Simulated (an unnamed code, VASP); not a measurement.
Given: the input of a run of VASP 6.6.1 on AlAs.

The input INCAR:

```
PREC = Accurate
ENCUT = 500
EDIFF = 1E-7
ISMEAR = -1
SIGMA = 0.05
LREAL = False
LASPH = True
NELM = 120
ALGO = Normal
ISIF = 3
LWAVE = False
LCHARG = False
GGA = PS
IBRION = 2
NSW = 80
EDIFFG = -0.02
GGA_COMPAT = False
NELMIN = 4
```

File KPOINTS:

```
Automatic mesh
0
Gamma
  8 8 8
```

Contents of POSCAR:

```
AlAs
1.0
    0.0000000000      2.8304000000      2.8304000000
    2.8304000000      0.0000000000      2.8304000000
    2.8304000000      2.8304000000      0.0000000000
As Al
1 1
Direct
    0.7500000000      0.7500000000      0.7500000000
    0.0000000000      0.0000000000      0.0000000000
```

Potentials or basis: VASP PAW PBE potentials, release 64 (As, Al).

Command:

```bash
$ cat potpaw_PBE.64/As/POTCAR potpaw_PBE.64/Al/POTCAR > POTCAR
$ mpirun -np 1 vasp_std > vasp.out
```

Task: Set up the same calculation for the unnamed code. Potentials there: all-electron LAPW, scalar-relativistic.

Result: As run (the cutoff follows the program's own potentials):

The input input.yaml:

```yaml
crystal:
  lattice:
    - [0.0, 2.8304, 2.8304]
    - [2.8304, 0.0, 2.8304]
    - [2.8304, 2.8304, 0.0]
  atoms:
    - { symbol: As, position: [0.75, 0.75, 0.75] }
    - { symbol: Al, position: [0.0, 0.0, 0.0] }
kpoints:
  mp_grid: { grid: [8, 8, 8] }
scf:
  occupations: { method: fermi_dirac, width: 0.05 }
hamiltonian:
  xc: pbesol
  pseudopotentials: { kind: all_electron, lapw: { basis_error: 0.001 } }
output:
  forces: true
  stress: true
relax:
  f_tol: 0.02
  max_steps: 60
  cell: {}
```

Potentials or basis: all-electron LAPW, scalar-relativistic.

The run is started by

```bash
$ dft run input.yaml --threads 1 --pin off --max-ram 3072MiB --backend cpu --events-out ev --progress --plain --runs-dir out
```

Both were run:

|  | VASP | unnamed code | unnamed code less VASP |
| --- | --- | --- | --- |
| relaxed volume (Å³/atom) | 22.93 | 22.84 | -0.090 |
| relaxed length of the cell vector where the two differ most in proportion (Å) | 4.018 | 4.012 | -0.0053 |

VASP's potentials were made for PBE, not for PBEsol. The unnamed code ran all-electron here, and VASP with PAW potentials.

Time and hardware:

|  | VASP | unnamed code |
| --- | --- | --- |
| wall time | not given | 24 s |
| run on | 1 core | 1 thread |
| processor | Intel Xeon 8259CL | Arm Neoverse V1 |
| launch command | `mpirun -np 1 vasp_std > vasp.out` | `dft run input.yaml --threads 1 --pin off --max-ram 3072MiB --backend cpu --events-out ev --progress --plain --runs-dir out` |

Each time is that of a single run on a shared host, so it is rough. The unnamed code's time covers its whole relaxation, of 4 steps. The unnamed code was a development build.
